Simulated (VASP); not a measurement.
Input of a VASP 6.6.1 run:

Contents of INCAR:

```
PREC     = Accurate       # precision mode
ENCUT    = 600            # plane-wave cutoff, eV
EDIFF    = 1E-7           # SCF threshold, eV
ISMEAR   = -1             # smearing method
SIGMA    = 0.1            # smearing width, eV
LREAL    = False          # projectors in reciprocal space
LASPH    = True           # aspherical terms in the spheres
NELM     = 80             # most SCF steps
ALGO     = Normal         # electronic algorithm
ISIF     = 3              # what is computed and relaxed
LWAVE    = False          # write WAVECAR
LCHARG   = False          # write CHGCAR
GGA      = PE             # functional
IBRION   = 2              # ionic algorithm
NSW      = 32             # ionic steps
EDIFFG   = -0.005         # ionic threshold
PSTRESS  = 110.0
```

Contents of KPOINTS:

```
regular mesh
0
Gamma
  11 11 11
```

The input POSCAR:

```
HfSi
1.0
    0.0000000000      2.8936757278      2.8936757278
    2.8936757278      0.0000000000      2.8936757278
    2.8936757278      2.8936757278      0.0000000000
Hf Si
1 1
Direct
    0.0000000000      0.0000000000      0.0000000000
    0.2500000000      0.2500000000      0.2500000000
```

Potentials or basis: VASP PAW PBE potentials, release 64 (Hf_pv, Si).

Run with:

```bash
$ cat potpaw_PBE.64/Hf_pv/POTCAR potpaw_PBE.64/Si/POTCAR > POTCAR
$ mpirun -np 1 vasp_std > vasp.out
```

Task: Predict the band gap on the k mesh.

Result: Zero (bands 7 and 8 overlap by 0.06 eV).

Final structure:
```
CELL_PARAMETERS angstrom
0.00000 2.89368 2.89368
2.89368 0.00000 2.89368
2.89368 2.89368 0.00000
ATOMIC_POSITIONS crystal
Hf 0.00000 0.00000 0.00000
Si 0.25000 0.25000 0.25000
```

Caveat: the relaxation stopped at its first step, so nothing moved; the cell is relaxed towards a set pressure, so the run minimises the enthalpy, not the energy; spin-orbit coupling is left out, which moves the levels of the heavy elements.

The PBE cell relaxation behind this (2 atoms in its input) took 42 s of wall time on one MPI rank of Intel Xeon 8259CL. The host was shared with other jobs.
